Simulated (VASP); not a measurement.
# Li2O (Fm-3m) in VASP: a series of runs

Li2O is run at these levels: PBE; tasks: single point.

All numbers are computed with VASP 6.6.1; they aren't measurements. Logs are shortened: lines on timing, memory, paths and dates and some standing lists are left out, and cuts for length are marked.

## 1. The cell of the first run

It takes space group Fm-3m (No. 225, cubic). Conventional cell: a = 4.654 Å, b = 4.654 Å, c = 4.654 Å, α = 90.00°, β = 90.00°, γ = 90.00°. O (site symmetry m-3m) has 8 Li at 2.02 Å within 2.7 Å. Li (site symmetry -43m) has 4 O at 2.02 Å and 6 Li at 2.33 Å within 2.7 Å.

## 2. Single point, PBE

The input, INCAR:

```
ALGO = Normal ; EDIFF = 1E-6
ENCUT = 750 ; GGA = PE
GGA_COMPAT = F ; ISIF = 2
ISMEAR = 0 ; LASPH = T
LCHARG = T ; LELF = T
LREAL = F ; LVHAR = T
LWAVE = F ; NBANDS = 13
NELM = 120 ; PREC = Accurate
SIGMA = 0.023
```

The input, KPOINTS:

```
k-points
0
Gamma
  10 10 10
```

The input, POSCAR:

```
Li2O
1.0
    0.0000000000      2.3268543819      2.3268543819
    2.3268543819      0.0000000000      2.3268543819
    2.3268543819      2.3268543819      0.0000000000
O Li
1 2
Direct
    0.0000000000      0.0000000000      0.0000000000
    0.2500000000      0.2500000000      0.2500000000
    0.7500000000      0.7500000000      0.7500000000
```

Potentials or basis: VASP PAW PBE potentials, release 64 (O, Li_sv).

Started as:

```sh
cat potpaw_PBE.64/O/POTCAR potpaw_PBE.64/Li_sv/POTCAR > POTCAR
mpirun -np 1 vasp_std > vasp.out
```

OUTCAR:

```text
EDIFF = 1E-6
   ENCUT = 750
   GGA = PE
   ISIF = 2
   ISMEAR = 0
   LASPH = T
   LREAL = F
   NELM = 120
   PREC = Accurate

 ion  position               nearest neighbor table
   1  0.000  0.000  0.000-   3 2.02   3 2.02   3 2.02   2 2.02   3 2.02   2 2.02   2 2.02   2 2.02

   2  0.250  0.250  0.250-   1 2.02   1 2.02   1 2.02   1 2.02   3 2.33   3 2.33   3 2.33   3 2.33
                             3 2.33   3 2.33
   3  0.750  0.750  0.750-   1 2.02   1 2.02   1 2.02   1 2.02   2 2.33   2 2.33   2 2.33   2 2.33
                             2 2.33   2 2.33

  LATTYP: Found a face centered cubic cell.
 ALAT       =     4.6537087638

  Lattice vectors:

 A1 = (   0.0000000000,   2.3268543819,   2.3268543819)
 A2 = (   2.3268543819,   0.0000000000,   2.3268543819)
 A3 = (   2.3268543819,   2.3268543819,   0.0000000000)

Analysis of symmetry for initial positions (statically):
=====================================================================
 Subroutine PRICEL returns:
 Original cell was already a primitive cell.

 Routine SETGRP: Setting up the symmetry group for a
 face centered cubic supercell.

 Subroutine GETGRP returns: Found 48 space group operations
 (whereof 48 operations were pure point group operations)
 out of a pool of 48 trial point group operations.

The static configuration has the point symmetry O_h .

Analysis of symmetry for dynamics (positions and initial velocities):
=====================================================================
 Subroutine PRICEL returns:
 Original cell was already a primitive cell.

 Routine SETGRP: Setting up the symmetry group for a
 face centered cubic supercell.

 Subroutine GETGRP returns: Found 48 space group operations
 (whereof 48 operations were pure point group operations)
 out of a pool of 48 trial point group operations.

The dynamic configuration has the point symmetry O_h .

 Subroutine INISYM returns: Found 48 space group operations
 (whereof 48 operations are pure point group operations),
 and found     1 'primitive' translations

----------------------------------------------------------------------------------------

                                     Primitive cell

  volume of cell :      25.1963

  direct lattice vectors                    reciprocal lattice vectors
     0.000000000  2.326854382  2.326854382    -0.214882377  0.214882377  0.214882377
     2.326854382  0.000000000  2.326854382     0.214882377 -0.214882377  0.214882377
     2.326854382  2.326854382  0.000000000     0.214882377  0.214882377 -0.214882377
[... 99 lines left out ...]
   EMIN   =  10.00;   EMAX   =-10.00  energy-range for DOS
   EFERMI =   0.00;   METHOD = LEGACY
   ISMEAR =     0;   SIGMA  =   0.02  broadening in eV -4-tet -1-fermi 0-gaus
   EFERMI_NEDOS =   21; number of points for ismear=-14 and -15
   IALGO  =     38    algorithm
   IMIX   =      4    mixing-type and parameters
     AMIX     =   0.40;   BMIX     =  1.00
     AMIX_MAG =   1.60;   BMIX_MAG =  1.00
  volume/ion in A,a.u.               =       8.40        56.68
  Fermi-wavevector in a.u.,A,eV,Ry     =   1.278467  2.415951 22.238406  1.634477
  Thomas-Fermi vector in A             =   2.411008
   LORBIT       =      0    0 simple, 1 ext, 2 COOP (PROOUT), +10 PAW based schemes
   GGA     = PE    functional components
   LHFCALC =     F    Hartree Fock is set to
   AEXX    =    0.0000 exact exchange contribution
   IVDW    =     0    specifies the selected vdW correction
   LEPSILON=     F    determine dielectric tensor
   LRPA    =     F    only Hartree local field effects (RPA)
 non-spin polarized calculation
 Gauss-broadening in eV      SIGMA  =   0.02
  energy-cutoff  :      750.00
  volume of cell :       25.20
 maximum number of plane-waves:      1211
 NGX is ok and might be reduce to    30
   NGX = 15   NGY = 15   NGZ = 15

 number of electron      11.9999997 magnetization

 Free energy of the ion-electron system (eV)
  ---------------------------------------------------
  ext. energy  EPLUGINS =         0.00000000
  ---------------------------------------------------
  free energy    TOTEN  =       -14.35442421 eV

  energy without entropy =      -14.35442421  energy(sigma->0) =      -14.35442421

 E-fermi :   1.3948     XC(G=0):  -9.6599

 val. band max:        1.2184559175   @ k =   0.0000   0.0000   0.0000
 cond. band min:       6.1543378613   @ k =   0.5000   0.5000   0.0000
 fundamental gap:      4.9358819438
 Fermi energy:         1.3948404016

 k-point     1 :       0.0000    0.0000    0.0000
  band No.  band energies     occupation
      1     -41.8082      2.00000
      2     -41.5013      2.00000
      3     -14.1937      2.00000
      4       1.2185      2.00000
      5       1.2185      2.00000
      6       1.2185      2.00000
      7       6.3252      0.00000
      8      13.0285      0.00000
      9      13.0285      0.00000
     10      13.0285      0.00000
     11      19.9870      0.00000
     12      19.9870      0.00000
     13      19.9870      0.00000
[... 354 lines left out ...]
  band No.  band energies     occupation
      1     -41.7082      2.00000
      2     -41.5753      2.00000
      3     -13.9739      2.00000
      4      -0.4035      2.00000
      5       0.1636      2.00000
      6       0.2018      2.00000
      7       7.0232      0.00000
      8      13.6439      0.00000
      9      14.0650      0.00000
     10      15.1004      0.00000
     11      15.9455      0.00000
     12      22.0584      0.00000
     13      23.0867      0.00000

 [... further k-points ...]

------------------------ aborting loop because EDIFF is reached ----------------------------------------

  FORCE on cell =-STRESS in cart. coord.  units (eV):
  Direction    XX          YY          ZZ          XY          YZ          ZX
  --------------------------------------------------------------------------------------
  -------------------------------------------------------------------------------------
  Total       -0.2708559     -0.2708559     -0.2708559      0.0000000      0.0000000      0.0000000
  in kB      -17.2230974    -17.2230974    -17.2230974      0.0000000      0.0000000      0.0000000
  external PRESSURE =     -17.2230974 kB  Pullay stress =       0.0000000 kB

 VOLUME and BASIS-vectors are now :
 -----------------------------------------------------------------------------
  energy-cutoff  :      750.00
  volume of cell :       25.20
      direct lattice vectors                 reciprocal lattice vectors
     0.000000000  2.326854382  2.326854382    -0.214882377  0.214882377  0.214882377
     2.326854382  0.000000000  2.326854382     0.214882377 -0.214882377  0.214882377
     2.326854382  2.326854382  0.000000000     0.214882377  0.214882377 -0.214882377

 POSITION                                       TOTAL-FORCE (eV/Angst)
 -----------------------------------------------------------------------------------
      0.00000      0.00000      0.00000         0.000000     -0.000000      0.000000
      1.16343      1.16343      1.16343         0.000000     -0.000000     -0.000000
      3.49028      3.49028      3.49028        -0.000000      0.000000      0.000000
 -----------------------------------------------------------------------------------
    total drift:                                0.000000     -0.000000      0.000000

  FREE ENERGIE OF THE ION-ELECTRON SYSTEM (eV)
  ---------------------------------------------------
  free  energy   TOTEN  =       -14.3544242078 eV

  energy  without entropy=      -14.3544242078  energy(sigma->0) =      -14.35442421
```

Run time: 22 s. Hardware: 1 thread of Intel Xeon 6975P-C, shared host; peak memory 0.17 GiB.

What came out:

```
Free energy            : -14.3544 eV
Pressure               : -1.7 GPa
Band gap on the k mesh : 4.94 eV, indirect (least direct gap 5.11 eV)
```

## 3. Single point, PBE

The input, INCAR:

```
ALGO = Normal
EDIFF = 1E-6
ENCUT = 750
GGA = PE
GGA_COMPAT = F
ISIF = 2
ISMEAR = 0
LASPH = T
LCHARG = T
LELF = T
LREAL = F
LVHAR = T
LWAVE = F
NBANDS = 13
NELM = 120
PREC = Accurate
SIGMA = 0.024
```

KPOINTS is that of step 2.

POSCAR is that of step 2.

Potentials or basis: VASP PAW PBE potentials, release 64 (O, Li_sv).

Started as:

```sh
cat potpaw_PBE.64/O/POTCAR potpaw_PBE.64/Li_sv/POTCAR > POTCAR
mpirun -np 1 vasp_std > vasp.out
```

Wall time 24 s (1 thread of Intel Xeon 6975P-C, shared host); peak memory 0.17 GiB.

It converged, with:

| Quantity | Value |
| --- | --- |
| Free energy | -14.3544 eV |
| Pressure | -1.7 GPa |
| Band gap on the k mesh | 4.94 eV, indirect (least direct gap 5.11 eV) |

Levels at points of the mesh, in eV from the valence-band top:
| k point | band 2 | band 3 | band 4 | band 5 | band 6 | band 7 | band 8 | band 9 | band 10 | band 11 |
| --- | --- | --- | --- | --- | --- | --- | --- | --- | --- | --- |
| (0.00, 0.00, 0.00) | -42.72 | -15.41 | 0.00 | 0.00 | 0.00 | 5.11 | 11.81 | 11.81 | 11.81 | 18.77 |
| (0.50, 0.00, 0.00) | -42.86 | -15.19 | -2.72 | -0.43 | -0.43 | 9.07 | 9.59 | 11.94 | 11.94 | 17.58 |
| (0.50, 0.50, 0.00) | -42.81 | -15.14 | -1.58 | -1.34 | -1.34 | 4.94 | 13.33 | 13.33 | 14.43 | 15.49 |

A k mesh can miss the band edges.
